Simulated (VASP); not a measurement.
LiF, 2 atoms in the cell. It takes space group Fm-3m (No. 225, cubic). Conventional cell: a = 4.067 Å, b = 4.067 Å, c = 4.067 Å, α = 90.00°, β = 90.00°, γ = 90.00°. Within 2.7 Å of Li (site symmetry m-3m) lie 6 F at 2.03 Å. Within 2.7 Å of F (site symmetry m-3m) lie 6 Li at 2.03 Å. 

| Quantity | Value |
| --- | --- |
| Program | VASP 6.6.1 |
| Task | relaxation of cell and atoms |
| Functional | LDA |
| Potentials or basis | VASP PAW LDA potentials, release 64 (Li_sv, F) |
| Cutoff | 750 eV |
| k mesh | 10 × 10 × 10 |
| Occupations | gaussian, width 0.02 eV |
| Spin | no spin polarisation |
| Dipole correction | no |
| Further INCAR settings | ALGO = Normal; EDIFF = 1e-07; IBRION = 2; EDIFFG = -0.005; NSW = 70; ISIF = 3 |

Potentials or basis: VASP PAW LDA potentials, release 64 (Li_sv, F).

Launch:

```sh
$ cat potpaw_LDA.64/Li_sv/POTCAR potpaw_LDA.64/F/POTCAR > POTCAR
$ mpirun -np 1 vasp_std > vasp.out
```

Hardware: 1 thread of Intel(R) Xeon(R) Processor (Emerald Rapids), on a shared host.

Question: Estimate the wall time of this run.

Answer: It took 57 s on 1 thread of Intel(R) Xeon(R) Processor (Emerald Rapids), with other jobs on the host, peak memory 0.14 GiB. Counts: scf iterations 34, k points 47, ion steps 4.
